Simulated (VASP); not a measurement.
A run of VASP 6.6.1 is set up as follows.

The input INCAR:

```
  PREC = Accurate
  ENCUT = 500
  EDIFF = 1E-6
  ISMEAR = 0
  SIGMA = 0.01
  LREAL = F
  LASPH = T
  NELM = 120
  ALGO = Normal
  ISIF = 2
  LWAVE = F
  LCHARG = F
  NBANDS = 26
  GGA_COMPAT = F
```

The input KPOINTS:

```
regular mesh
0
Gamma
  4 4 2
```

File POSCAR:

```
Cd2TeS
1.0
    4.4080207399      0.0000000000      0.0000000000
    0.0000000000      4.4080207399      0.0000000000
    0.0000000000      0.0000000000      6.1822293682
S Cd Te
1 2 1
Direct
    0.0000000000      0.0000000000      0.0000000000
    0.0000000000      0.5000000000      0.7800194855
    0.5000000000      0.0000000000      0.2199805145
    0.5000000000      0.5000000000      0.5000000000
```

Potentials or basis: VASP PAW LDA potentials, release 64 (S, Cd, Te).

Command:

```bash
$ cat potpaw_LDA.64/S/POTCAR potpaw_LDA.64/Cd/POTCAR potpaw_LDA.64/Te/POTCAR > POTCAR
$ mpirun -np 1 vasp_std > vasp.out
```

(1) What does it give for the largest force?

(2) Estimate the pressure.

(3) Predict the band gap on the k mesh.

Answers

(1) 0.065 eV/Å.

(2) -2.8 GPa.

(3) 0.26 eV.

Caveat: the k points lie up to 0.51 Å⁻¹ apart; semilocal functionals underestimate gaps, and a narrow one can read as zero; spin-orbit coupling is left out, which moves the levels of the heavy elements.

Timing: the LDA single point behind this (4 atoms in its input) took 24 s on one MPI rank of Intel Xeon 8481C. The host was shared, so the time is rough.
